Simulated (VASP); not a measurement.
Here is a VASP 6.6.1 calculation.

File INCAR:

```
  ALGO = Normal
  EDIFF = 1E-6
  ENCUT = 500
  GGA = PE
  GGA_COMPAT = F
  ISIF = 2
  ISMEAR = 0
  LASPH = T
  LCHARG = F
  LMAXMIX = 6
  LREAL = F
  LWAVE = F
  NBANDS = 34
  NELM = 200
  PREC = Accurate
  SIGMA = 0.2
```

Contents of KPOINTS:

```
k-points
0
Gamma
  4 4 2
```

POSCAR

```
PrW2I2
1.0
    4.7275917919      0.0000000027      0.0000000000
   -2.3637958983      4.0942145892      0.0000000000
    0.0000000000      0.0000000000      6.3491827994
Pr W I
1 2 2
Direct
    0.0000000000      0.0000000000      0.0000000000
    0.6666666667      0.3333333333      0.8495868986
    0.3333333333      0.6666666667      0.1504131014
    0.6666666667      0.3333333333      0.3282561818
    0.3333333333      0.6666666667      0.6717438182
```

Potentials or basis: VASP PAW PBE potentials, release 64 (Pr_3, W_sv, I), 4f in core.

Command:

```bash
$ cat potpaw_PBE.64/Pr_3/POTCAR potpaw_PBE.64/W_sv/POTCAR potpaw_PBE.64/I/POTCAR > POTCAR
$ mpirun -np 1 vasp_std > vasp.out
```

(1) Estimate the band gap on the k mesh.

(2) Estimate the largest force.

(3) What does it give for the pressure?

Results:

(1) zero (an odd number of electrons rules out a gap without spin polarisation).

(2) 0.005 eV/Å.

(3) -0.1 GPa.

Caveat: the k points lie up to 0.49 Å⁻¹ apart, too coarse for converged energies and pressures of a metal; spin-orbit coupling is left out, which moves the levels of the heavy elements; the 4f electrons are frozen in the core, so they carry no moment and show no levels; an odd number of electrons without spin polarisation forces a metal; a magnetic or distorted state may lie lower; the run has no spin polarisation.

Timing: the PBE single point behind this (5 atoms in its input) took 21 s on one MPI rank of AMD EPYC 9R45 (Zen 5). The host was shared with other jobs.
